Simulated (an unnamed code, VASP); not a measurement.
Al: VASP beside the unnamed code

```
CELL_PARAMETERS angstrom
0.00000 2.65986 2.65986
2.65986 0.00000 2.65986
2.65986 2.65986 0.00000
ATOMIC_POSITIONS crystal
Al 0.50000 0.50000 0.50000
Al 0.75000 0.75000 0.75000
```

Alike in both runs: task relaxation of cell and atoms; functional r2SCAN; k mesh 6 × 6 × 6; occupations gaussian, width 0.1 eV; no spin polarisation.

|  | VASP | unnamed code |
| --- | --- | --- |
| version | VASP 6.6.1 | unnamed code |
| potentials or method | VASP PAW PBE potentials, release 64 (Al), cutoff 600 eV | scalar-relativistic, plane waves, PAW |
| valence electrons in the cell | 6 | 6 |

VASP gave:

| Quantity | Value |
| --- | --- |
| gap on the k mesh at the Fermi level, each at its own relaxed structure (eV) | none |
| relaxed volume (Å³/atom) | 27.28 |
| relaxed cell length with the largest relative difference (Å) | 4.257 |

Task: Estimate the unnamed code's values.

Result: gap on the k mesh at the Fermi level, each at its own relaxed structure (eV): none; relaxed volume (Å³/atom): 27.27; relaxed cell length with the largest relative difference (Å): 4.257.

VASP's potentials were made for PBE, not for r2SCAN. A gap of «none» marks a metal or a gap that the smearing closes.

Noted on VASP's run: the volume moved by over 15 %.
